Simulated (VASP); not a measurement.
# MnO (R-3m) in VASP: single point with PBEsol

Aim: the single point of MnO with PBEsol.

Program: VASP 6.6.1. These are calculated values, not measurements. Logs are shortened: lines on timing, memory, paths and dates and some standing lists are left out, and cuts for length are marked.

## 1. The cell of the first run

Symmetry: R-3m, No. 166, trigonal system. The conventional cell has a = 2.802 Å, b = 2.802 Å, c = 9.679 Å, α = 90.00°, β = 90.00°, γ = 120.00°. Mn (site symmetry -3m) has 6 O at 2.28 Å and 6 Mn at 2.80 Å within 3.0 Å. O (site symmetry -3m) has 6 Mn at 2.28 Å and 6 O at 2.80 Å within 3.0 Å.

## 2. Single point, PBEsol, collinear spin, ferromagnetic start

Contents of INCAR:

```
SYSTEM = MnO
  PREC = Accurate
  ENCUT = 520
  EDIFF = 1E-6
  ISMEAR = 0
  SIGMA = 0.15
  LREAL = .FALSE.
  LASPH = .TRUE.
  NELM = 150
  ALGO = Normal
  ISIF = 2
  LWAVE = .FALSE.
  LCHARG = .FALSE.
  ISPIN = 2
  MAGMOM = 4.41 0.25
  LORBIT = 11
  LMAXMIX = 4
  GGA = PS
  NBANDS = 20
```

Contents of KPOINTS:

```
Automatic mesh
0
G
  20 20 20
  0 0 0
```

Contents of POSCAR:

```
MnO
1.0
    0.5416228125      2.5231696877      2.5231696877
    2.5231696877      0.5416228125      2.5231696877
    2.5231696877      2.5231696877      0.5416228125
Mn O
1 1
Direct
    0.0000000000      0.0000000000      0.0000000000
    0.5000000000      0.5000000000      0.5000000000
```

Potentials or basis: VASP PAW PBE potentials, release 64 (Mn_pv, O).

Run with:

```console
> cat potpaw_PBE.64/Mn_pv/POTCAR potpaw_PBE.64/O/POTCAR > POTCAR
> mpirun -np 1 vasp_std > vasp.out
```

OUTCAR:

```text
SYSTEM = MnO
   PREC = Accurate
   ENCUT = 520
   EDIFF = 1E-6
   ISMEAR = 0
   LREAL = .FALSE.
   LASPH = .TRUE.
   NELM = 150
   ISIF = 2
   ISPIN = 2
   LORBIT = 11
   GGA = PS

 ion  position               nearest neighbor table
   1  0.000  0.000  0.000-   2 2.28   2 2.28   2 2.28   2 2.28   2 2.28   2 2.28
   2  0.500  0.500  0.500-   1 2.28   1 2.28   1 2.28   1 2.28   1 2.28   1 2.28

  LATTYP: Found a trigonal (rhomboedric) cell.
 ALAT       =     3.6091724560
 COS(alpha) =     0.6985651702

  Lattice vectors:

 A1 = (   0.5416228125,   2.5231696877,   2.5231696877)
 A2 = (   2.5231696877,   0.5416228125,   2.5231696877)
 A3 = (   2.5231696877,   2.5231696877,   0.5416228125)

Analysis of symmetry for initial positions (statically):
=====================================================================
 Subroutine PRICEL returns:
 Original cell was already a primitive cell.

 Routine SETGRP: Setting up the symmetry group for a
 trigonal (rhombohedral) supercell.

 Subroutine GETGRP returns: Found 12 space group operations
 (whereof 12 operations were pure point group operations)
 out of a pool of 12 trial point group operations.

The static configuration has the point symmetry D_3d.

Analysis of symmetry for dynamics (positions and initial velocities):
=====================================================================
 Subroutine PRICEL returns:
 Original cell was already a primitive cell.

 Routine SETGRP: Setting up the symmetry group for a
 trigonal (rhombohedral) supercell.

 Subroutine GETGRP returns: Found 12 space group operations
 (whereof 12 operations were pure point group operations)
 out of a pool of 12 trial point group operations.

The dynamic configuration has the point symmetry D_3d.

Analysis of structural, dynamic, and magnetic symmetry:
=====================================================================
 Subroutine PRICEL returns:
 Original cell was already a primitive cell.

 Routine SETGRP: Setting up the symmetry group for a
 trigonal (rhombohedral) supercell.

 Subroutine GETGRP returns: Found 12 space group operations
 (whereof 12 operations were pure point group operations)
 out of a pool of 12 trial point group operations.

The overall configuration has the point symmetry D_3d.

 Subroutine INISYM returns: Found 12 space group operations
 (whereof 12 operations are pure point group operations),
 and found     1 'primitive' translations

----------------------------------------------------------------------------------------

                                     Primitive cell
[... 108 lines left out ...]
   IALGO  =     38    algorithm
   IMIX   =      4    mixing-type and parameters
     AMIX     =   0.40;   BMIX     =  1.00
     AMIX_MAG =   1.60;   BMIX_MAG =  1.00
  volume/ion in A,a.u.               =      10.97        74.03
  Fermi-wavevector in a.u.,A,eV,Ry     =   1.560410  2.948747 33.128533  2.434878
  Thomas-Fermi vector in A             =   2.663626
   LORBIT       =     11    0 simple, 1 ext, 2 COOP (PROOUT), +10 PAW based schemes
   GGA     = PS    functional components
   LHFCALC =     F    Hartree Fock is set to
   AEXX    =    0.0000 exact exchange contribution
   IVDW    =     0    specifies the selected vdW correction
   LEPSILON=     F    determine dielectric tensor
   LRPA    =     F    only Hartree local field effects (RPA)
 spin polarized calculation
 Gauss-broadening in eV      SIGMA  =   0.15
  energy-cutoff  :      520.00
  volume of cell :       21.94
 maximum number of plane-waves:       603
   NGX = 13   NGY = 13   NGZ = 13

 number of electron      18.9999993 magnetization       4.2553402

 Free energy of the ion-electron system (eV)
  ---------------------------------------------------
  ext. energy  EPLUGINS =         0.00000000
  ---------------------------------------------------
  free energy    TOTEN  =       -16.34738091 eV

  energy without entropy =      -16.33122252  energy(sigma->0) =      -16.33930171

 E-fermi :   6.4956     XC(G=0): -12.2178

 val. band max:        6.4945776976   @ k =  -0.1000   0.2000   0.0500
 cond. band min:       6.4965176116   @ k =   0.3500   0.2000   0.2000
 fundamental gap:      0.0019399140
 Fermi energy:         6.4956438964

 spin component 1

 k-point     1 :       0.0000    0.0000    0.0000
  band No.  band energies     occupation
      1     -43.3673      1.00000
      2     -43.3673      1.00000
      3     -43.3636      1.00000
      4     -12.6412      1.00000
      5       2.1640      1.00000
      6       2.2005      1.00000
[... 541 lines left out ...]
     19      27.8133      0.00000
     20      31.8841      0.00000

 [... further k-points ...]

 spin component 2

 k-point     1 :       0.0000    0.0000    0.0000
  band No.  band energies     occupation
      1     -39.1694      1.00000
      2     -39.1694      1.00000
      3     -39.1547      1.00000
      4     -12.3649      1.00000
      5       2.4312      1.00000
      6       4.7014      1.00000
[... 541 lines left out ...]
     19      29.2548      0.00000
     20      32.7541      0.00000

 [... further k-points ...]
[... 5 lines left out ...]
  --------------------------------------------------------------------------------------
  -------------------------------------------------------------------------------------
  Total       -2.2649558     -2.2649558     -2.2649558     -2.8391131     -2.8391131     -2.8391131
  in kB     -165.3895829   -165.3895829   -165.3895829   -207.3151855   -207.3151855   -207.3151855
  external PRESSURE =    -165.3895829 kB  Pullay stress =       0.0000000 kB

 VOLUME and BASIS-vectors are now :
 -----------------------------------------------------------------------------
  energy-cutoff  :      520.00
  volume of cell :       21.94
      direct lattice vectors                 reciprocal lattice vectors
     0.541622812  2.523169688  2.523169688    -0.276785457  0.227870786  0.227870786
     2.523169688  0.541622812  2.523169688     0.227870786 -0.276785457  0.227870786
     2.523169688  2.523169688  0.541622812     0.227870786  0.227870786 -0.276785457

 POSITION                                       TOTAL-FORCE (eV/Angst)
 -----------------------------------------------------------------------------------
      0.00000      0.00000      0.00000        -0.000000      0.000000     -0.000000
      2.79398      2.79398      2.79398         0.000000     -0.000000      0.000000
 -----------------------------------------------------------------------------------
    total drift:                               -0.000000      0.000000      0.000000

  FREE ENERGIE OF THE ION-ELECTRON SYSTEM (eV)
  ---------------------------------------------------
  free  energy   TOTEN  =       -16.3473809063 eV

  energy  without entropy=      -16.3312225174  energy(sigma->0) =      -16.33930171

 total charge

# of ion       s       p       d       tot
------------------------------------------
    1        0.232   6.178   4.947  11.357
    2        1.569   3.315   0.000   4.883
--------------------------------------------------
tot          1.800   9.493   4.947  16.240

 magnetization (x)

# of ion       s       p       d       tot
------------------------------------------
    1        0.022   0.035   3.888   3.945
    2        0.022   0.079   0.000   0.101
--------------------------------------------------
tot          0.044   0.114   3.888   4.046
```

Wall time 7.4 min (1 thread of Intel Xeon 6975P-C (Granite Rapids), shared host); peak memory 0.58 GiB.

What came out:

```
Free energy                                           : -16.3474 eV
Pressure                                              : -16.5 GPa
Net moment                                            : 4.26 μB per cell
Site moments                                          : Mn +3.94; O +0.10 μB
Valence electrons inside the program's atomic spheres : Mn 11.36; O 4.88
```

Stress tensor (GPa, compression positive):
```
-16.54 -20.73 -20.73
-20.73 -16.54 -20.73
-20.73 -20.73 -16.54
```

Caveat: the cell stands under tension; the PAW data sets were made with another functional, which shifts forces and pressure a little; a cell with one magnetic atom can't hold antiferromagnetic order, which such compounds often take; semilocal functionals often make such compounds metallic where correlation or magnetic order opens a gap, which also shifts bond lengths.
